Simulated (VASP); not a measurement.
Set up this calculation in VASP 6.6.1, as the native input.

```
Task                   : single point
Functional             : r2SCAN
Potentials or basis    : VASP PAW PBE potentials, release 64 (Zr_sv, C)
Cutoff                 : 660 eV
k mesh                 : 7 × 7 × 7
Occupations            : fermi-dirac, width 0.0504 eV
Spin                   : no spin polarisation
Dipole correction      : no
Further INCAR settings : ALGO = Normal; EDIFF = 1e-06; NBANDS = 15
```

Crystal: ZrC.

```
Zr C
1.0
     0.00000    2.35551    2.35551
     2.35551    0.00000    2.35551
     2.35551    2.35551    0.00000
Zr C
1 1
Direct
  0.00000 0.00000 0.00000
  0.50000 0.50000 0.50000
```

These files were run (other wordings do the same):

POSCAR

```
ZrC
1.0
    0.0000000000      2.3555050025      2.3555050025
    2.3555050025      0.0000000000      2.3555050025
    2.3555050025      2.3555050025      0.0000000000
Zr C
1 1
Direct
    0.0000000000      0.0000000000      0.0000000000
    0.5000000000      0.5000000000      0.5000000000
```

INCAR.step1

```
SYSTEM = ZrC
PREC = Accurate
ENCUT = 660
ISMEAR = -1
SIGMA = 0.0504
LREAL = .False.
LASPH = .True.
NELM = 120
NBANDS = 15
GGA = PE
ALGO = Normal
EDIFF = 1E-5
LWAVE = .True.
LCHARG = .False.
GGA_COMPAT = .False.
```

INCAR.step2

```
SYSTEM = ZrC
PREC = Accurate
ENCUT = 660
EDIFF = 1E-6
ISMEAR = -1
SIGMA = 0.0504
LREAL = .False.
LASPH = .True.
NELM = 120
ALGO = Normal
ISIF = 2
LWAVE = .False.
LCHARG = .False.
METAGGA = R2SCAN
LMIXTAU = .True.
NBANDS = 15
ISTART = 1
GGA_COMPAT = .False.
```

KPOINTS

```
regular mesh
0
Gamma
  7 7 7
  0 0 0
```

Potentials or basis: VASP PAW PBE potentials, release 64 (Zr_sv, C).

Command:

```console
$ cat potpaw_PBE.64/Zr_sv/POTCAR potpaw_PBE.64/C/POTCAR > POTCAR
$ cp INCAR.step1 INCAR
$ mpirun -np 1 vasp_std > vasp.out
$ cp INCAR.step2 INCAR
$ mpirun -np 1 vasp_std > vasp.out
```

It gave:

```json
{
  "Pressure": "0.1 GPa",
  "Band gap on the k mesh": "zero (bands 8 and 9 overlap by 1.31 eV)"
}
```

Caveat: the PAW data sets were made with another functional, which shifts forces and pressure a little.

Wall time 100 s on 1 thread of Intel Xeon 8481C, on a shared host, peak memory 0.17 GiB.
